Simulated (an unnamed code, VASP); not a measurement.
# PdPtSe4: VASP beside the unnamed code

The input INCAR:

```
SYSTEM = PdPtSe4
PREC = Accurate
ENCUT = 500
EDIFF = 1E-6
ISMEAR = 0
SIGMA = 0.1
LREAL = .FALSE.
LASPH = .TRUE.
NELM = 120
ALGO = Normal
ISIF = 2
LWAVE = .FALSE.
LCHARG = .FALSE.
GGA = PE
NBANDS = 56
GGA_COMPAT = .FALSE.
```

Contents of KPOINTS:

```
Automatic mesh
0
G
  4 4 2
  0 0 0
```

POSCAR

```
PdPtSe4
1.0
    5.8362764100      0.0000000000      0.0000000000
    0.0000000000      5.9842144700      0.0000000000
    0.0000000000      0.0000000000      8.2445365100
Pd Pt Se
2 2 8
Direct
    0.5000000000      0.0000000000      0.5000000000
    0.5000000000      0.5000000000      0.0000000000
    0.0000000000      0.5000000000      0.5000000000
    0.0000000000      0.0000000000      0.0000000000
    0.6105051600      0.1186344500      0.0899474300
    0.1105051600      0.3813655500      0.9100525700
    0.3894948400      0.6186344500      0.4100525700
    0.8894948400      0.8813655500      0.5899474300
    0.1105051600      0.1186344500      0.4100525700
    0.6105051600      0.3813655500      0.5899474300
    0.8894948400      0.6186344500      0.0899474300
    0.3894948400      0.8813655500      0.9100525700
```

Input for the unnamed code:

```yaml
crystal:
  lattice:
    - [5.83627641, 0.0, 0.0]
    - [0.0, 5.98421447, 0.0]
    - [0.0, 0.0, 8.24453651]
  atoms:
    - { symbol: Pd, position: [0.5, 0.0, 0.5] }
    - { symbol: Pd, position: [0.5, 0.5, 0.0] }
    - { symbol: Pt, position: [0.0, 0.5, 0.5] }
    - { symbol: Pt, position: [0.0, 0.0, 0.0] }
    - { symbol: Se, position: [0.61050516, 0.11863445, 0.08994743] }
    - { symbol: Se, position: [0.11050516, 0.38136555, 0.91005257] }
    - { symbol: Se, position: [0.38949484, 0.61863445, 0.41005257] }
    - { symbol: Se, position: [0.88949484, 0.88136555, 0.58994743] }
    - { symbol: Se, position: [0.11050516, 0.11863445, 0.41005257] }
    - { symbol: Se, position: [0.61050516, 0.38136555, 0.58994743] }
    - { symbol: Se, position: [0.88949484, 0.61863445, 0.08994743] }
    - { symbol: Se, position: [0.38949484, 0.88136555, 0.91005257] }
basis:
  ecutwfc: 420
kpoints:
  mp_grid: { grid: [4, 4, 2] }
hamiltonian:
  xc: pbe
scf:
  occupations: { method: gaussian, width: 0.1 }
  lower_state_search: "off"
output:
  forces: true
  stress: true
  eigenvalues: true
```

Alike in both runs: task single point; functional PBE; k mesh 4 × 4 × 2; occupations gaussian, width 0.1 eV; no spin polarisation.

```csv
,VASP,unnamed code
version,VASP 6.6.1,unnamed code
potentials or method,"VASP PAW PBE potentials, release 64 (Pd, Pt, Se)","scalar-relativistic, plane waves, PAW"
plane-wave cutoff (eV),500,420
valence electrons in the cell,88,200
```

```tsv
	VASP	unnamed code	unnamed code less VASP
gap on the k mesh at the Fermi level (eV)	0.47	0.49	+0.020
least direct gap on the mesh (eV)	0.88	0.90	+0.017
pressure (GPa)	-1.5	-1.5	-0.04
traceless stress, the component that is largest in VASP (GPa)	1.80	1.82	+0.012
rms of the force components (eV/Å)	0.155	0.155	-0.0001
```

Atom by atom the forces differ by 0.009 eV/Å (rms over components). VASP's potentials hold 88 valence electrons a cell and the unnamed code's 200, so a difference there can come from the potentials and not from the codes.

Spin-orbit coupling is off throughout.

How long it took:

|  | VASP | unnamed code |
| --- | --- | --- |
| wall time | not given | 7.3 s |
| run on | 1 core | 4 threads |
| processor | virtual AMD Turin | Intel Xeon Platinum 8488C (Sapphire Rapids) |
| launch command | `mpirun -np 1 vasp_std > vasp.out` | `dft run input.yaml --threads 4 --pin off --max-ram 8192MiB --backend cpu --events-out ev --progress --plain --runs-dir out` |

Each time is that of a single run on a shared host, so it is rough. A run may also have computed things that aren't shown. The unnamed code was a development build. These times show the scale of the cost.
